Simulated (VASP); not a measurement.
Runs of VASP 6.6.1 on C. The structure is that of space group Fmmm (No. 69), or close to it. The cells are those of the table. 

```csv
cell,pressure (GPa),largest force (eV/Å)
"a = 2.444, b = 2.444, c = 7.246 Å, angles 90.0, 90.0, 120.0°, 4 atoms",5.2,0.02
"a = 2.481, b = 2.481, c = 7.032 Å, angles 90.0, 90.0, 120.0°, 4 atoms",-6.4,0.02
"a = 2.432, b = 2.432, c = 7.319 Å, angles 90.0, 90.0, 120.0°, 4 atoms",(b),0.02
"a = 2.456, b = 2.456, c = 7.173 Å, angles 90.0, 90.0, 120.0°, 4 atoms",(a),0.02
"a = 2.468, b = 2.468, c = 7.102 Å, angles 90.0, 90.0, 120.0°, 4 atoms",-2.7,0.02
```

Alike in all rows: task single point; level PBEsol; potentials or basis VASP PAW PBE potentials, release 64 (C); no spin polarisation; k mesh 16 × 16 × 5; cutoff (eV) 600; smearing fermi-dirac 0.1 eV.

**Question.** Fill in the values left out.

**Answer.** (a) 1.2; (b) 9.3.

Caveats: this functional lacks dispersion, which binds layers or chains, so the pressure and a relaxed spacing across them are unreliable; the PAW data sets were made with another functional, which shifts forces and pressure a little; the stress differs along the axes, from -0 to 8 GPa (at least some runs); the stress differs along the axes, from -10 to 0 GPa (at least some runs); the stress differs along the axes, from -0 to 14 GPa (at least some runs).

Timing: 5 timed runs behind this (PBEsol single point; inputs of 4 atoms) needed 86 s to 1.9 min of wall time each (median 1.8 min), on one MPI rank of Intel Xeon 8259CL. Launch command: `mpirun -np 1 vasp_std > vasp.out`. The hosts were shared with other jobs.
